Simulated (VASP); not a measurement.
A run of VASP 6.6.1 is set up as follows.

Contents of INCAR:

```
PREC     = Accurate       # precision mode
ENCUT    = 520            # plane-wave cutoff, eV
EDIFF    = 1E-8           # SCF threshold, eV
ISMEAR   = 0              # smearing method
SIGMA    = 0.01           # smearing width, eV
LREAL    = F              # projectors in reciprocal space
LASPH    = T              # aspherical terms in the spheres
NELM     = 100            # most SCF steps
ALGO     = Normal         # electronic algorithm
ISIF     = 2              # what is computed and relaxed
LWAVE    = F              # write WAVECAR
LCHARG   = T              # write CHGCAR
NBANDS   = 24             # bands
IBRION   = 8              # ionic algorithm
NSW      = 1              # ionic steps
```

KPOINTS

```
Automatic mesh
0
Gamma
  6 6 6
```

POSCAR

```
CaZrN2
1.0
    1.6570900000      0.9567220000      5.6066930000
   -1.6570900000      0.9567220000      5.6066930000
    0.0000000000     -1.9134430000      5.6066930000
Ca Zr N
1 1 2
Direct
    0.0000000000      0.0000000000      0.0000000000
    0.5000000000      0.5000000000      0.5000000000
    0.2381220000      0.2381220000      0.2381220000
    0.7618780000      0.7618780000      0.7618780000
```

Potentials or basis: VASP PAW LDA potentials, release 64 (Ca_sv, Zr_sv, N).

Run with:

```sh
$ cat potpaw_LDA.64/Ca_sv/POTCAR potpaw_LDA.64/Zr_sv/POTCAR potpaw_LDA.64/N/POTCAR > POTCAR
$ mpirun -np 1 vasp_std > vasp.out
```

Q: Predict the highest phonon frequency at Γ.

A: 586 cm⁻¹.

Phonon frequencies in cm⁻¹ (negative: imaginary):
| q point | frequencies |
| --- | --- |
| (0.000, 0.000, 0.000) | -1 -1 0 105 105 205 205 240 382 417 417 586 |

Caveat: the k points lie up to 0.37 Å⁻¹ apart; the cell stands under pressure or tension, which shifts response properties.

The LDA phonon run behind this took 41 min (wall time) on one MPI rank of Intel Xeon Platinum 8488C (Sapphire Rapids). The host was shared with other jobs.
